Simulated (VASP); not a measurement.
Set up this calculation in VASP 6.6.1, as the native input.

| Property | Result |
| --- | --- |
| Task | single point |
| Functional | PBE |
| Potentials or basis | VASP PAW PBE potentials, release 64 (Si, C) |
| Cutoff | 600 eV |
| k mesh | 2 × 2 × 2 |
| Occupations | gaussian, width 0.01 eV |
| Spin | no spin polarisation |
| Dipole correction | no |
| Further INCAR settings | ALGO = Normal; EDIFF = 1e-06; NBANDS = 23 |

The structure of Si4C3 lies in POSCAR:

```
Si4C3
1.0
    4.3600000000      0.0000000000      0.0000000000
    0.0000000000      4.3600000000      0.0000000000
    0.0000000000      0.0000000000      4.3600000000
Si C
4 3
Direct
    0.9973590000      0.0038560000      0.9874800000
    0.0060650000      0.5021360000      0.4975110000
    0.5061400000      0.0141010000      0.5130130000
    0.5141400000      0.5157040000      0.0037810000
    0.2500100000      0.2475510000      0.2584610000
    0.2453710000      0.7500110000      0.7373220000
    0.7534970000      0.2620720000      0.7499290000
```

These files were run (other wordings do the same):

INCAR

```
SYSTEM = Si4C3
ALGO = Normal ; EDIFF = 1E-6
ENCUT = 600 ; GGA = PE
GGA_COMPAT = .FALSE. ; ISIF = 2
ISMEAR = 0 ; LASPH = .TRUE.
LCHARG = .FALSE. ; LREAL = .FALSE.
LWAVE = .FALSE. ; NBANDS = 23
NELM = 120 ; PREC = Accurate
SIGMA = 0.01
```

KPOINTS

```
k-points
0
G
  2 2 2
  0 0 0
```

Potentials or basis: VASP PAW PBE potentials, release 64 (Si, C).

Launch:

```sh
$ cat potpaw_PBE.64/Si/POTCAR potpaw_PBE.64/C/POTCAR > POTCAR
$ mpirun -np 1 vasp_std > vasp.out
```

It gave:

- Pressure: -1.5 GPa
- Largest force: 1.547 eV/Å
- Band gap on the k mesh: zero (bands 14 and 15 overlap by 1.99 eV)

Caveat: the k points lie up to 0.72 Å⁻¹ apart, too coarse for converged energies and pressures of a metal; forces of over 1 eV/Å act on the atoms, so gaps and moduli don't describe the material at rest.

It took 28 s on 1 thread of Intel Xeon 8481C, with other jobs on the host, peak memory 0.2 GiB.
